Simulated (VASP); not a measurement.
# LiTaO3 (R3c) in VASP: a series of runs

The runs below take LiTaO3 through single point, with PBE.

Everything below comes from runs of VASP 6.6.1. Logs are shortened: lines on timing, memory, paths and dates and some standing lists are left out, and cuts for length are marked.

## 1. The cell of the first run

It takes space group R3c (No. 161, trigonal). Conventional cell: a = 5.111 Å, b = 5.111 Å, c = 13.667 Å, α = 90.00°, β = 90.00°, γ = 120.00°. Li (site symmetry 3) has 6 O at 2.02 to 2.29 Å within 2.7 Å. Within 2.5 Å of Ta (site symmetry 3) lie 6 O at 1.89 to 2.06 Å. O (site symmetry 1) has 2 Ta at 1.89 to 2.06 Å and 2 Li at 2.02 to 2.29 Å within 2.5 Å.

## 2. Single point, PBE

File INCAR:

```
PREC     = Accurate       # precision mode
ENCUT    = 750            # plane-wave cutoff, eV
EDIFF    = 1E-6           # SCF threshold, eV
ISMEAR   = 0              # smearing method
SIGMA    = 0.01           # smearing width, eV
LREAL    = False          # projectors in reciprocal space
LASPH    = True           # aspherical terms in the spheres
NELM     = 120            # most SCF steps
ALGO     = Normal         # electronic algorithm
ISIF     = 2              # what is computed and relaxed
LWAVE    = False          # write WAVECAR
LCHARG   = False          # write CHGCAR
GGA      = PE             # functional
NBANDS   = 43             # bands
GGA_COMPAT= False
```

File KPOINTS:

```
Automatic mesh
0
Gamma
  6 6 6
```

File POSCAR:

```
LiTaO3
1.0
    2.5553435139      1.4753286189      4.5557233343
   -2.5553435139      1.4753286189      4.5557233343
    0.0000000000     -2.9506562463      4.5557233343
Li Ta O
2 2 6
Direct
    0.2808000000      0.2808000000      0.2808000000
    0.7808000000      0.7808000000      0.7808000000
    0.0009000000      0.0009000000      0.0009000000
    0.5009000000      0.5009000000      0.5009000000
    0.1192700000      0.3637000000      0.7264300000
    0.7264300000      0.1192700000      0.3637000000
    0.3637000000      0.7264300000      0.1192700000
    0.2264300000      0.8637000000      0.6192700000
    0.8637000000      0.6192700000      0.2264300000
    0.6192700000      0.2264300000      0.8637000000
```

Potentials or basis: VASP PAW PBE potentials, release 64 (Li_sv, Ta_pv, O).

On the command line:

```
$ cat potpaw_PBE.64/Li_sv/POTCAR potpaw_PBE.64/Ta_pv/POTCAR potpaw_PBE.64/O/POTCAR > POTCAR
$ mpirun -np 1 vasp_std > vasp.out
```

OUTCAR:

```text
PREC = Accurate
   ENCUT = 750
   EDIFF = 1E-6
   ISMEAR = 0
   LREAL = False
   LASPH = True
   NELM = 120
   ISIF = 2
   GGA = PE

 ion  position               nearest neighbor table
   1  0.281  0.281  0.281-  10 2.02   9 2.02   8 2.02   4 3.01   3 3.04   3 3.04   3 3.04
   2  0.781  0.781  0.781-   6 2.02   5 2.02   7 2.02   3 3.01   4 3.04   4 3.04   4 3.04
   3  0.001  0.001  0.001-   6 1.89   7 1.89   5 1.89   8 2.06  10 2.06   9 2.06   2 3.01   1 3.04
                             1 3.04   1 3.04
   4  0.501  0.501  0.501-  10 1.89   8 1.89   9 1.89   7 2.06   6 2.06   5 2.06   1 3.01   2 3.04
                             2 3.04   2 3.04
   5  0.119  0.364  0.726-   3 1.89   2 2.02   4 2.06
   6  0.726  0.119  0.364-   3 1.89   2 2.02   4 2.06
   7  0.364  0.726  0.119-   3 1.89   2 2.02   4 2.06
   8  0.226  0.864  0.619-   4 1.89   1 2.02   3 2.06
   9  0.864  0.619  0.226-   4 1.89   1 2.02   3 2.06
  10  0.619  0.226  0.864-   4 1.89   1 2.02   3 2.06

  LATTYP: Found a trigonal (rhomboedric) cell.
 ALAT       =     5.4277979058
 COS(alpha) =     0.5567168039

  Lattice vectors:

 A1 = (   2.5553435139,   1.4753286189,   4.5557233343)
 A2 = (  -2.5553435139,   1.4753286189,   4.5557233343)
 A3 = (   0.0000000000,  -2.9506562463,   4.5557233343)

Analysis of symmetry for initial positions (statically):
=====================================================================
 Subroutine PRICEL returns:
 Original cell was already a primitive cell.

 Routine SETGRP: Setting up the symmetry group for a
 trigonal (rhombohedral) supercell.

 Subroutine GETGRP returns: Found  6 space group operations
 (whereof  3 operations were pure point group operations)
 out of a pool of 12 trial point group operations.

The static configuration has the point symmetry C_3 .
 The point group associated with its full space group is C_3v.

Analysis of symmetry for dynamics (positions and initial velocities):
=====================================================================
 Subroutine PRICEL returns:
 Original cell was already a primitive cell.

 Routine SETGRP: Setting up the symmetry group for a
 trigonal (rhombohedral) supercell.

 Subroutine GETGRP returns: Found  6 space group operations
 (whereof  3 operations were pure point group operations)
 out of a pool of 12 trial point group operations.

The dynamic configuration has the point symmetry C_3 .
 The point group associated with its full space group is C_3v.

 Subroutine INISYM returns: Found  6 space group operations
 (whereof  3 operations are pure point group operations),
 and found     1 'primitive' translations

----------------------------------------------------------------------------------------

                                     Primitive cell

  volume of cell :     103.0497

  direct lattice vectors                    reciprocal lattice vectors
     2.555343514  1.475328619  4.555723334     0.195668409  0.112969207  0.073168029
    -2.555343514  1.475328619  4.555723334    -0.195668409  0.112969207  0.073168029
     0.000000000 -2.950656246  4.555723334     0.000000000 -0.225938414  0.073168053

  length of vectors
     5.427797906  5.427797906  5.427797655     0.237490481  0.237490481  0.237490486

  position of ions in fractional coordinates (direct lattice)
     0.280800000  0.280800000  0.280800000
     0.780800000  0.780800000  0.780800000
     0.000900000  0.000900000  0.000900000
     0.500900000  0.500900000  0.500900000
     0.119270000  0.363700000  0.726430000
     0.726430000  0.119270000  0.363700000
     0.363700000  0.726430000  0.119270000
     0.226430000  0.863700000  0.619270000
     0.863700000  0.619270000  0.226430000
     0.619270000  0.226430000  0.863700000

  ion indices of the primitive-cell ions
   primitive index   ion index
                 1           1
                 2           2
                 3           3
                 4           4
                 5           5
                 6           6
                 7           7
                 8           8
                 9           9
                10          10

----------------------------------------------------------------------------------------

 KPOINTS: Automatic mesh

Automatic generation of k-mesh.
 Grid dimensions read from file:
 generate k-points for:    6    6    6

 Generating k-lattice:

  Cartesian coordinates                     Fractional coordinates (reciprocal lattice)
     0.032611402  0.018828201  0.012194671     0.166666667 -0.000000000  0.000000000
    -0.032611402  0.018828201  0.012194671    -0.000000000  0.166666667  0.000000000
     0.000000000 -0.037656402  0.012194676     0.000000000  0.000000000  0.166666667

  Length of vectors
     0.039581747  0.039581747  0.039581748

  Shift w.r.t. Gamma in fractional coordinates (k-lattice)
     0.000000000  0.000000000  0.000000000

 Subroutine IBZKPT returns following result:
 ===========================================

 Found     32 irreducible k-points:

 Following reciprocal coordinates:
            Coordinates               Weight
  0.000000  0.000000  0.000000      1.000000
  0.166667 -0.000000  0.000000      6.000000
  0.333333  0.000000 -0.000000      6.000000
  0.500000  0.000000  0.000000      3.000000
  0.166667  0.166667  0.000000      6.000000
  0.333333  0.166667  0.000000     12.000000
[... 16 lines left out ...]
  0.500000  0.500000  0.166667      6.000000
 -0.333333  0.500000  0.166667     12.000000
 [... further k-points ...]
   k-points           NKPTS =     32   k-points in BZ     NKDIM =     32   number of bands    NBANDS=     43
   number of dos      NEDOS =    301   number of ions     NIONS =     10
   total plane-waves  NPLWV = 110592
   dimension x,y,z NGX =    48 NGY =   48 NGZ =   48
   dimension x,y,z NGXF=    96 NGYF=   96 NGZF=   96
   ions per type =               2   2   6
   NGX,Y,Z   is equivalent  to a cutoff of  14.70, 14.70, 14.70 a.u.
   NGXF,Y,Z  is equivalent  to a cutoff of  29.40, 29.40, 29.40 a.u.
 SYSTEM =  unknown system
   PREC   = accura    normal or accurate (medium, high low for compatibility)
   ISTART =      0    job   : 0-new  1-cont  2-samecut
   ICHARG =      2    charge: 1-file 2-atom 10-const
   ISPIN  =      1    spin polarized calculation?
   LNONCOLLINEAR =      F non collinear calculations
   LSORBIT =      F    spin-orbit coupling
   LASPH  =      T    aspherical Exc in radial PAW
   ENCUT  =  750.0 eV  55.12 Ry    7.42 a.u.  12.12 12.12 12.12*2*pi/ulx,y,z
   NELM   =    120;   NELMIN=  2; NELMDL= -5     # of ELM steps
   EDIFF  = 0.1E-05   stopping-criterion for ELM
   LREAL  =      F    real-space projection
   EDIFFG = 0.1E-04   stopping-criterion for IOM
   NSW    =      0    number of steps for IOM
   IBRION =     -1    ionic relax: 0-MD 1-quasi-New 2-CG
   NFREE  =      0    steps in history (QN), initial steepest desc. (CG)
   ISIF   =      2    stress and relaxation
   ISYM   =      2    0-nonsym 1-usesym 2-fastsym
   POTIM  = 0.5000    time-step for ionic-motion
   TEBEG  =    0.0;   TEEND  =   0.0 temperature during run
   PSTRESS=    0.0 pullay stress
   NELECT =      64.0000    total number of electrons
   NUPDOWN=      -1.0000    fix difference up-down
   EMIN   =  10.00;   EMAX   =-10.00  energy-range for DOS
   EFERMI =   0.00;   METHOD = LEGACY
   ISMEAR =     0;   SIGMA  =   0.01  broadening in eV -4-tet -1-fermi 0-gaus
   EFERMI_NEDOS =   21; number of points for ismear=-14 and -15
   IALGO  =     38    algorithm
   IMIX   =      4    mixing-type and parameters
     AMIX     =   0.40;   BMIX     =  1.00
     AMIX_MAG =   1.60;   BMIX_MAG =  1.00
  volume/ion in A,a.u.               =      10.30        69.54
  Fermi-wavevector in a.u.,A,eV,Ry     =   1.396752  2.639479 26.543826  1.950916
  Thomas-Fermi vector in A             =   2.520075
   LORBIT       =      0    0 simple, 1 ext, 2 COOP (PROOUT), +10 PAW based schemes
   GGA     = PE    functional components
   LHFCALC =     F    Hartree Fock is set to
   AEXX    =    0.0000 exact exchange contribution
   IVDW    =     0    specifies the selected vdW correction
   LEPSILON=     F    determine dielectric tensor
   LRPA    =     F    only Hartree local field effects (RPA)
 non-spin polarized calculation
 Gauss-broadening in eV      SIGMA  =   0.01
  energy-cutoff  :      750.00
  volume of cell :      103.05
 maximum number of plane-waves:      4833
   NGX = 25   NGY = 25   NGZ = 25

 number of electron      64.0000008 magnetization

 Free energy of the ion-electron system (eV)
  ---------------------------------------------------
  ext. energy  EPLUGINS =         0.00000000
  ---------------------------------------------------
  free energy    TOTEN  =       -84.21654961 eV

  energy without entropy =      -84.21654961  energy(sigma->0) =      -84.21654961

 E-fermi :   2.0093     XC(G=0): -10.9893

 val. band max:        1.9440427224   @ k =   0.1667   0.1667   0.1667
 cond. band min:       5.9283351331   @ k =   0.0000   0.0000   0.0000
 fundamental gap:      3.9842924107
 Fermi energy:         2.0092741263

 k-point     1 :       0.0000    0.0000    0.0000
  band No.  band energies     occupation
      1     -40.6918      2.00000
      2     -40.6888      2.00000
      3     -31.6129      2.00000
      4     -31.6129      2.00000
      5     -31.5795      2.00000
      6     -31.4843      2.00000
[... 35 lines left out ...]
     42      12.5128      0.00000
     43      13.7623      0.00000

 k-point     2 :       0.1667   -0.0000    0.0000
  band No.  band energies     occupation
      1     -40.6917      2.00000
      2     -40.6890      2.00000
      3     -31.6056      2.00000
      4     -31.6047      2.00000
      5     -31.5692      2.00000
      6     -31.4939      2.00000
[... 35 lines left out ...]
     42      12.7713      0.00000
     43      13.5983      0.00000

 k-point     3 :       0.3333    0.0000   -0.0000
  band No.  band energies     occupation
      1     -40.6911      2.00000
      2     -40.6896      2.00000
      3     -31.5843      2.00000
      4     -31.5818      2.00000
      5     -31.5414      2.00000
      6     -31.5195      2.00000
[... 919 lines left out ...]
      6     -31.4874      2.00000
[... 35 lines left out ...]
     42      12.4299      0.00000
     43      12.5670      0.00000

 k-point    24 :      -0.3333    0.5000    0.1667
  band No.  band energies     occupation
      1     -40.6907      2.00000
      2     -40.6901      2.00000
      3     -31.6187      2.00000
      4     -31.6162      2.00000
      5     -31.5724      2.00000
      6     -31.5038      2.00000
[... 35 lines left out ...]
     42      12.3202      0.00000
     43      12.9080      0.00000

 [... further k-points ...]
[... 5 lines left out ...]
  --------------------------------------------------------------------------------------
  -------------------------------------------------------------------------------------
  Total        8.0184723      8.0184725      7.6191658      0.0000000      0.0000006      0.0000000
  in kB      124.6681926    124.6681964    118.4599252      0.0000000      0.0000086      0.0000000
  external PRESSURE =     122.5987714 kB  Pullay stress =       0.0000000 kB

 VOLUME and BASIS-vectors are now :
 -----------------------------------------------------------------------------
  energy-cutoff  :      750.00
  volume of cell :      103.05
      direct lattice vectors                 reciprocal lattice vectors
     2.555343514  1.475328619  4.555723334     0.195668409  0.112969207  0.073168029
    -2.555343514  1.475328619  4.555723334    -0.195668409  0.112969207  0.073168029
     0.000000000 -2.950656246  4.555723334     0.000000000 -0.225938414  0.073168053

 POSITION                                       TOTAL-FORCE (eV/Angst)
 -----------------------------------------------------------------------------------
      0.00000      0.00000      3.83774        -0.000000      0.000000      0.053660
      0.00000      0.00000     10.67133        -0.000000      0.000000      0.053660
      0.00000      0.00000      0.01230        -0.000000     -0.000000     -0.428790
      0.00000      0.00000      6.84589        -0.000000     -0.000000     -0.428790
     -0.62460     -1.43091      5.50969        -0.486737      0.337859      0.125043
      1.55150      0.17453      5.50969        -0.049226     -0.590456      0.125043
     -0.92690      1.25638      5.50969         0.535963      0.252597      0.125043
     -1.62844     -0.21895      7.78755        -0.535963      0.252597      0.125043
      0.62460      1.51975      7.78755         0.486737      0.337859      0.125043
      1.00384     -1.30080      7.78755         0.049226     -0.590456      0.125043
 -----------------------------------------------------------------------------------
    total drift:                               -0.000000     -0.000004     -0.000598

  FREE ENERGIE OF THE ION-ELECTRON SYSTEM (eV)
  ---------------------------------------------------
  free  energy   TOTEN  =       -84.2165496098 eV

  energy  without entropy=      -84.2165496098  energy(sigma->0) =      -84.21654961
```

Run time: 5.8 min. Hardware: 1 thread of Oxide Virtual Turin-like, shared host; peak memory 0.41 GiB.

Results:

```yaml
Free_energy: -84.2165 eV
Pressure: 12.3 GPa
Largest_force: 0.606 eV/Å
Band_gap_on_the_k_mesh: 3.98 eV (least direct gap 4.01 eV)
```

Forces in eV/Å, atoms in the order of the input:
```
Li   0.000  0.000  0.054
Li   0.000  0.000  0.054
Ta   0.000  0.000 -0.429
Ta   0.000  0.000 -0.429
O   -0.487  0.338  0.125
O   -0.049 -0.590  0.125
O    0.536  0.253  0.125
O   -0.536  0.253  0.125
O    0.487  0.338  0.125
O    0.049 -0.590  0.125
```

Caveat: the cell stands under pressure; spin-orbit coupling is left out, which moves the levels of the heavy elements. A hybrid or GW would open this gap; PBE tends to underestimate it.

[end of part 1 of 2]
